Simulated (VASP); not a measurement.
# In (C2/m) in VASP: single point with LDA

Aim: the single point of In with LDA.

All numbers are computed with VASP 6.6.1; they aren't measurements. Logs are shortened: lines on timing, memory, paths and dates and some standing lists are left out, and cuts for length are marked.

## 1. The cell of the first run

It takes space group C2/m (No. 12, monoclinic). Conventional cell: a = 4.411 Å, b = 4.628 Å, c = 3.314 Å, α = 90.00°, β = 130.83°, γ = 90.00°. Within 4.2 Å of In (site symmetry 2/m) lie 12 In at 3.20 to 3.41 Å.

## 2. Single point, LDA (25.60 Å³/atom)

The input, INCAR:

```
SYSTEM = In
  PREC = Accurate
  ENCUT = 520
  EDIFF = 1E-6
  ISMEAR = -1
  SIGMA = 0.1
  LREAL = .FALSE.
  LASPH = .TRUE.
  NELM = 100
  ALGO = Normal
  ISIF = 2
  LWAVE = .FALSE.
  LCHARG = .TRUE.
  LELF = .TRUE.
  LVHAR = .TRUE.
  NBANDS = 12
```

The input, KPOINTS:

```
Automatic mesh
0
G
  19 19 23
  0 0 0
```

The input, POSCAR:

```
In
1.0
   -1.6230710321      1.6496244416      2.5081429495
    1.6496244416     -1.6230710321      2.5081429495
    1.5461322621      1.5461322621     -2.4906946856
In
1
Direct
    0.0000000000      0.0000000000      0.0000000000
```

Potentials or basis: VASP PAW LDA potentials, release 64 (In_d).

Launch:

```bash
$ cat potpaw_LDA.64/In_d/POTCAR > POTCAR
$ mpirun -np 1 vasp_std > vasp.out
```

OUTCAR:

```text
SYSTEM = In
   PREC = Accurate
   ENCUT = 520
   EDIFF = 1E-6
   ISMEAR = -1
   LREAL = .FALSE.
   LASPH = .TRUE.
   NELM = 100
   ISIF = 2

 ion  position               nearest neighbor table
   1  0.000  0.000  0.000-

  Warning from LATTYP: Got some problem with cell dimensions!
  Tried to take original basis but could not verify dimensions!
  LATTYP: Found a base centered monoclinic cell.
 ALAT       =     4.4108126660
 B/A-ratio  =     1.0493055758
 C/A-ratio  =     0.7514043541
 COS(beta)  =    -0.6537684946

  Lattice vectors:

 A1 = (   0.0769387700,  -3.1957567037,  -0.0174482639)
 A2 = (  -3.1957567037,   0.0769387700,  -0.0174482639)
 A3 = (   1.5461322621,   1.5461322621,  -2.4906946856)

Analysis of symmetry for initial positions (statically):
=====================================================================
 Subroutine PRICEL returns:
 Original cell was already a primitive cell.

 Routine SETGRP: Setting up the symmetry group for a
 base centered monoclinic supercell.

 Subroutine GETGRP returns: Found  4 space group operations
 (whereof  4 operations were pure point group operations)
 out of a pool of  4 trial point group operations.

The static configuration has the point symmetry C_2h.

Analysis of symmetry for dynamics (positions and initial velocities):
=====================================================================
 Subroutine PRICEL returns:
 Original cell was already a primitive cell.

 Routine SETGRP: Setting up the symmetry group for a
 base centered monoclinic supercell.

 Subroutine GETGRP returns: Found  4 space group operations
 (whereof  4 operations were pure point group operations)
 out of a pool of  4 trial point group operations.

The dynamic configuration has the point symmetry C_2h.

 Subroutine INISYM returns: Found  4 space group operations
 (whereof  4 operations are pure point group operations),
 and found     1 'primitive' translations

----------------------------------------------------------------------------------------

                                     Primitive cell

  volume of cell :      25.5990

  direct lattice vectors                    reciprocal lattice vectors
    -1.623071032  1.649624442  2.508142949     0.006432047  0.311990572  0.197665128
     1.649624442 -1.623071032  2.508142949     0.311990572  0.006432047  0.197665128
     1.546132262  1.546132262 -2.490694686     0.320653290  0.320653290 -0.003394718

  length of vectors
     3.412682439  3.412682439  3.314303843     0.369392732  0.369392732  0.453484938

  position of ions in fractional coordinates (direct lattice)
     0.000000000  0.000000000  0.000000000

  ion indices of the primitive-cell ions
   primitive index   ion index
                 1           1

----------------------------------------------------------------------------------------

 KPOINTS: Automatic mesh

Automatic generation of k-mesh.
 Grid dimensions read from file:
 generate k-points for:   19   19   23

 Generating k-lattice:

  Cartesian coordinates                     Fractional coordinates (reciprocal lattice)
     0.000338529  0.016420556  0.010403428     0.052631579 -0.000000000  0.000000000
     0.016420556  0.000338529  0.010403428    -0.000000000  0.052631579  0.000000000
     0.013941447  0.013941447 -0.000147596     0.000000000  0.000000000  0.043478261

  Length of vectors
     0.019441723  0.019441723  0.019716736

  Shift w.r.t. Gamma in fractional coordinates (k-lattice)
     0.000000000  0.000000000  0.000000000

 Subroutine IBZKPT returns following result:
 ===========================================

 Found   2190 irreducible k-points:

 Following reciprocal coordinates:
            Coordinates               Weight
  0.000000  0.000000  0.000000      1.000000
  0.052632 -0.000000  0.000000      4.000000
  0.105263 -0.000000  0.000000      4.000000
  0.157895  0.000000  0.000000      4.000000
  0.210526  0.000000  0.000000      4.000000
  0.263158  0.000000 -0.000000      4.000000
[... 16 lines left out ...]
 -0.315789  0.052632  0.000000      4.000000
 -0.263158  0.052632  0.000000      4.000000
 [... further k-points ...]
   k-points           NKPTS =   2190   k-points in BZ     NKDIM =   2190   number of bands    NBANDS=     12
   number of dos      NEDOS =    301   number of ions     NIONS =      1
   total plane-waves  NPLWV =  21952
   dimension x,y,z NGX =    28 NGY =   28 NGZ =   28
   dimension x,y,z NGXF=    56 NGYF=   56 NGZF=   56
   ions per type =               1
   NGX,Y,Z   is equivalent  to a cutoff of  13.64, 13.64, 14.04 a.u.
   NGXF,Y,Z  is equivalent  to a cutoff of  27.28, 27.28, 28.09 a.u.
 SYSTEM =  In
   PREC   = accura    normal or accurate (medium, high low for compatibility)
   ISTART =      0    job   : 0-new  1-cont  2-samecut
   ICHARG =      2    charge: 1-file 2-atom 10-const
   ISPIN  =      1    spin polarized calculation?
   LNONCOLLINEAR =      F non collinear calculations
   LSORBIT =      F    spin-orbit coupling
   LASPH  =      T    aspherical Exc in radial PAW
   ENCUT  =  520.0 eV  38.22 Ry    6.18 a.u.   6.35  6.35  6.16*2*pi/ulx,y,z
   NELM   =    100;   NELMIN=  2; NELMDL= -5     # of ELM steps
   EDIFF  = 0.1E-05   stopping-criterion for ELM
   LREAL  =      F    real-space projection
   EDIFFG = 0.1E-04   stopping-criterion for IOM
   NSW    =      0    number of steps for IOM
   IBRION =     -1    ionic relax: 0-MD 1-quasi-New 2-CG
   NFREE  =      0    steps in history (QN), initial steepest desc. (CG)
   ISIF   =      2    stress and relaxation
   ISYM   =      2    0-nonsym 1-usesym 2-fastsym
   POTIM  = 0.5000    time-step for ionic-motion
   TEBEG  =    0.0;   TEEND  =   0.0 temperature during run
   PSTRESS=    0.0 pullay stress
   NELECT =      13.0000    total number of electrons
   NUPDOWN=      -1.0000    fix difference up-down
   EMIN   =  10.00;   EMAX   =-10.00  energy-range for DOS
   EFERMI =   0.00;   METHOD = LEGACY
   ISMEAR =    -1;   SIGMA  =   0.10  broadening in eV -4-tet -1-fermi 0-gaus
   EFERMI_NEDOS =   21; number of points for ismear=-14 and -15
   IALGO  =     38    algorithm
   IMIX   =      4    mixing-type and parameters
     AMIX     =   0.40;   BMIX     =  1.00
     AMIX_MAG =   1.60;   BMIX_MAG =  1.00
  volume/ion in A,a.u.               =      25.60       172.75
  Fermi-wavevector in a.u.,A,eV,Ry     =   1.306116  2.468202 23.210724  1.705940
  Thomas-Fermi vector in A             =   2.436940
   LORBIT       =      0    0 simple, 1 ext, 2 COOP (PROOUT), +10 PAW based schemes
   GGA     = CA    functional components
   LHFCALC =     F    Hartree Fock is set to
   AEXX    =    0.0000 exact exchange contribution
   IVDW    =     0    specifies the selected vdW correction
   LEPSILON=     F    determine dielectric tensor
   LRPA    =     F    only Hartree local field effects (RPA)
 non-spin polarized calculation
  energy-cutoff  :      520.00
  volume of cell :       25.60
 maximum number of plane-waves:       708
 NGX is ok and might be reduce to    28

 number of electron      13.0000003 magnetization

 Free energy of the ion-electron system (eV)
  ---------------------------------------------------
  ext. energy  EPLUGINS =         0.00000000
  ---------------------------------------------------
  free energy    TOTEN  =        -3.21858292 eV

  energy without entropy =       -3.20418737  energy(sigma->0) =       -3.21138515

 E-fermi :   7.4505     XC(G=0): -10.6302

 val. band max:        7.4498781310   @ k =  -0.0526  -0.3684   0.0435
 cond. band min:       7.4531980404   @ k =   0.3158   0.3158   0.3043
 fundamental gap:      0.0033199094
 Fermi energy:         7.4505083307

 k-point     1 :       0.0000    0.0000    0.0000
  band No.  band energies     occupation
      1      -7.2196      2.00000
      2      -7.0849      2.00000
      3      -7.0253      2.00000
      4      -7.0137      2.00000
      5      -6.8496      2.00000
      6      -2.2496      2.00000
      7      17.9303      0.00000
      8      18.1344      0.00000
      9      18.4161      0.00000
     10      19.3158      0.00000
     11      21.5808      0.00000
     12      21.8263      0.00000

 k-point     2 :       0.0526   -0.0000    0.0000
  band No.  band energies     occupation
      1      -7.2140      2.00000
      2      -7.0839      2.00000
      3      -7.0238      2.00000
      4      -7.0113      2.00000
      5      -6.8520      2.00000
      6      -2.1884      2.00000
      7      17.1666      0.00000
      8      17.9755      0.00000
      9      18.2438      0.00000
     10      19.2110      0.00000
     11      21.7169      0.00000
     12      21.9265      0.00000

 k-point     3 :       0.1053   -0.0000    0.0000
  band No.  band energies     occupation
      1      -7.1998      2.00000
      2      -7.0838      2.00000
      3      -7.0192      2.00000
      4      -7.0011      2.00000
      5      -6.8582      2.00000
      6      -2.0038      2.00000
      7      15.4966      0.00000
      8      17.6781      0.00000
      9      17.9083      0.00000
     10      19.1714      0.00000
     11      21.1458      0.00000
     12      22.4038      0.00000

 k-point     4 :       0.1579    0.0000    0.0000
  band No.  band energies     occupation
      1      -7.1833      2.00000
      2      -7.0903      2.00000
      3      -7.0103      2.00000
      4      -6.9783      2.00000
      5      -6.8652      2.00000
      6      -1.6936      2.00000
      7      13.6781      0.00000
      8      17.1447      0.00000
      9      17.6527      0.00000
     10      19.1819      0.00000
     11      20.5532      0.00000
     12      23.0622      0.00000

 k-point     5 :       0.2105    0.0000    0.0000
  band No.  band energies     occupation
      1      -7.1713      2.00000
      2      -7.1047      2.00000
      3      -7.0014      2.00000
      4      -6.9407      2.00000
      5      -6.8672      2.00000
      6      -1.2554      2.00000
      7      11.8776      0.00000
      8      16.5630      0.00000
      9      17.4299      0.00000
     10      19.2050      0.00000
     11      20.0333      0.00000
     12      22.6915      0.00000
[... 228 lines left out ...]
      1      -7.1789      2.00000
      2      -7.1564      2.00000
      3      -7.0238      2.00000
      4      -6.8194      2.00000
      5      -6.7599      2.00000
      6       1.5224      2.00000
      7       6.0215      2.00000
      8      14.7029      0.00000
      9      16.6413      0.00000
     10      18.6572      0.00000
     11      19.2977      0.00000
     12      21.2063      0.00000

 k-point    22 :      -0.3684    0.0526    0.0000
  band No.  band energies     occupation
      1      -7.1666      2.00000
      2      -7.1493      2.00000
      3      -7.0139      2.00000
      4      -6.8427      2.00000
      5      -6.7951      2.00000
      6       0.6178      2.00000
      7       7.4804      0.85182
      8      14.9478      0.00000
      9      16.9449      0.00000
     10      18.7061      0.00000
     11      19.5437      0.00000
     12      21.0890      0.00000

 k-point    23 :      -0.3158    0.0526    0.0000
  band No.  band energies     occupation
      1      -7.1542      2.00000
      2      -7.1399      2.00000
      3      -7.0029      2.00000
      4      -6.8741      2.00000
      5      -6.8346      2.00000
      6      -0.1671      2.00000
      7       9.0537      0.00000
      8      15.2961      0.00000
      9      17.2174      0.00000
     10      18.9039      0.00000
     11      19.8747      0.00000
     12      21.0448      0.00000

 k-point    24 :      -0.2632    0.0526    0.0000
  band No.  band energies     occupation
      1      -7.1493      2.00000
      2      -7.1259      2.00000
      3      -6.9958      2.00000
      4      -6.9151      2.00000
      5      -6.8627      2.00000
      6      -0.8243      2.00000
      7      10.7259      0.00000
      8      15.7340      0.00000
      9      17.4383      0.00000
     10      19.1642      0.00000
     11      20.2946      0.00000
     12      21.1225      0.00000

 [... further k-points ...]

------------------------ aborting loop because EDIFF is reached ----------------------------------------

  FORCE on cell =-STRESS in cart. coord.  units (eV):
  Direction    XX          YY          ZZ          XY          YZ          ZX
  --------------------------------------------------------------------------------------
  -------------------------------------------------------------------------------------
  Total       -0.2625799     -0.2625799     -0.2938436      0.0336174     -0.0073586     -0.0073585
  in kB      -16.4342497    -16.4342497    -18.3909715      2.1040330     -0.4605566     -0.4605534
  external PRESSURE =     -17.0864903 kB  Pullay stress =       0.0000000 kB

 VOLUME and BASIS-vectors are now :
 -----------------------------------------------------------------------------
  energy-cutoff  :      520.00
  volume of cell :       25.60
      direct lattice vectors                 reciprocal lattice vectors
    -1.623071032  1.649624442  2.508142949     0.006432047  0.311990572  0.197665128
     1.649624442 -1.623071032  2.508142949     0.311990572  0.006432047  0.197665128
     1.546132262  1.546132262 -2.490694686     0.320653290  0.320653290 -0.003394718

 POSITION                                       TOTAL-FORCE (eV/Angst)
 -----------------------------------------------------------------------------------
      0.00000      0.00000      0.00000         0.000000     -0.000000      0.000000
 -----------------------------------------------------------------------------------
    total drift:                               -0.000000     -0.000000     -0.000000

  FREE ENERGIE OF THE ION-ELECTRON SYSTEM (eV)
  ---------------------------------------------------
  free  energy   TOTEN  =        -3.2185829209 eV

  energy  without entropy=       -3.2041873741  energy(sigma->0) =       -3.21138515
```

Run time: 10 min. Hardware: 1 thread of Intel Xeon 8481C, shared host; peak memory 0.7 GiB.

Results:

```yaml
Free_energy: -3.2186 eV
Pressure: -1.7 GPa
Band_gap_on_the_k_mesh: zero (an odd number of electrons rules out a gap without spin polarisation)
```

Stress tensor (GPa, compression positive):
```
-1.64  0.21 -0.05
 0.21 -1.64 -0.05
-0.05 -0.05 -1.84
```

Levels at points of the mesh, in eV from the Fermi level:
| k point | band 3 | band 4 | band 5 | band 6 | band 7 | band 8 | band 9 | band 10 |
| --- | --- | --- | --- | --- | --- | --- | --- | --- |
| (0.00, 0.00, 0.00) | -14.48 | -14.46 | -14.30 | -9.70 | 10.48 | 10.68 | 10.97 | 11.87 |

Caveat: spin-orbit coupling is left out, which moves the levels of the heavy elements.
